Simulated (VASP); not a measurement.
Runs of VASP 6.6.1 on ZnS. The structure is that of space group F-43m (No. 216), or close to it. The cells are those of the table. 

```tsv
task	cell	cutoff (eV)	gap on the mesh (eV)	pressure (GPa)
relaxation of cell and atoms	relaxed to 15 GPa from a = 3.811 Å, angles 60.0°, 2 atoms	600	3.36	15.0
relaxation of cell and atoms	relaxed to 2 GPa from a = 3.811 Å, angles 60.0°, 2 atoms	600	2.83	2.0
relaxation of cell and atoms	relaxed to 4 GPa from a = 3.811 Å, angles 60.0°, 2 atoms	600	2.93	4.0
single point	a = 3.716 Å, angles 60.0°, 2 atoms	520	3.07	(a)
single point	a = 3.780 Å, angles 60.0°, 2 atoms	520	2.83	2.0
```

Alike in all rows: level r2SCAN; potentials or basis VASP PAW PBE potentials, release 64 (Zn, S); no spin polarisation; k mesh 8 × 8 × 8; smearing gaussian 0.01 eV.

Q: Estimate the missing entries.

A: (a) 7.0.

Caveats: the PAW data sets were made with another functional, which shifts forces and pressure a little; the cell is relaxed towards a set pressure, so the run minimises the enthalpy, not the energy (at least some runs); the cell stands under pressure (at least some runs).

A k mesh can miss the band edges.

Wall-clock times with 2 atoms in the input: r2SCAN single point (2 runs), 67 to 72 s each; r2SCAN cell relaxation (3 runs), 5.4 to 8 min each. They ran on one MPI rank of Intel Xeon Platinum 8259CL (Skylake/Cascade Lake). Launch command: `mpirun -np 1 vasp_std > vasp.out`. This isn't a like-for-like benchmark. The hosts were shared with other jobs, which can slow a run.
